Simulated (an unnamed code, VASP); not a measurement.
One calculation of BiClO, two programs

```
Bi Cl O
1.0
     3.85080    0.00000    0.00000
     0.00000    3.85080    0.00000
     0.00000    0.00000    7.16920
Bi Cl O
2 2 2
Cartesian
  1.9254 0.0000 2.3323
  0.0000 1.9254 4.8369
  0.0000 1.9254 1.0385
  1.9254 0.0000 6.1307
  0.0000 0.0000 3.5846
  1.9254 1.9254 3.5846
```

Alike in both runs: functional LDA; k mesh 6 × 6 × 4; occupations gaussian, width 0.02 eV; no spin polarisation.

The unnamed code relaxed the structure, and its values are those at the end. VASP's run is a single point on that final structure, the one shown.

|  | VASP | unnamed code |
| --- | --- | --- |
| version | VASP 6.6.1 | unnamed code |
| potentials or method | VASP PAW LDA potentials, release 64 (Bi_d, Cl, O_h) | scalar-relativistic, plane waves, PAW |
| plane-wave cutoff (eV) | 910 | 420 |
| valence electrons in the cell | 56 | 56 |

|  | VASP | unnamed code | unnamed code less VASP |
| --- | --- | --- | --- |
| gap on the k mesh at the Fermi level (eV) | 2.57 | 2.59 | +0.017 |
| least direct gap on the mesh (eV) | 2.90 | 2.90 | +0.006 |
| rms of the force components (eV/Å) | 0.025 | 0.000 | -0.0246 |

LDA's correlation is that of Perdew and Zunger in VASP and of Perdew and Wang (1992) in the unnamed code.

Neither program's run includes spin-orbit coupling. Noted on VASP's run: the cutoff is under 1.25 times that of the potentials, so the pressure is a little rough.

Run times:

|  | unnamed code | VASP |
| --- | --- | --- |
| wall time | 36 s | not given |
| run on | 2 threads | 1 core |
| processor | Arm Neoverse V1 | Intel Xeon 6975P-C (Granite Rapids) |
| launch command | `dft run input.yaml --threads 2 --pin off --max-ram 5120MiB --backend cpu --events-out ev --progress --plain --runs-dir out` | `mpirun -np 1 vasp_std > vasp.out` |

Each time is that of a single run on a shared host, so it is rough. The unnamed code's time covers its whole relaxation, of 9 steps. The unnamed code was a development build. These times show the scale of the cost.
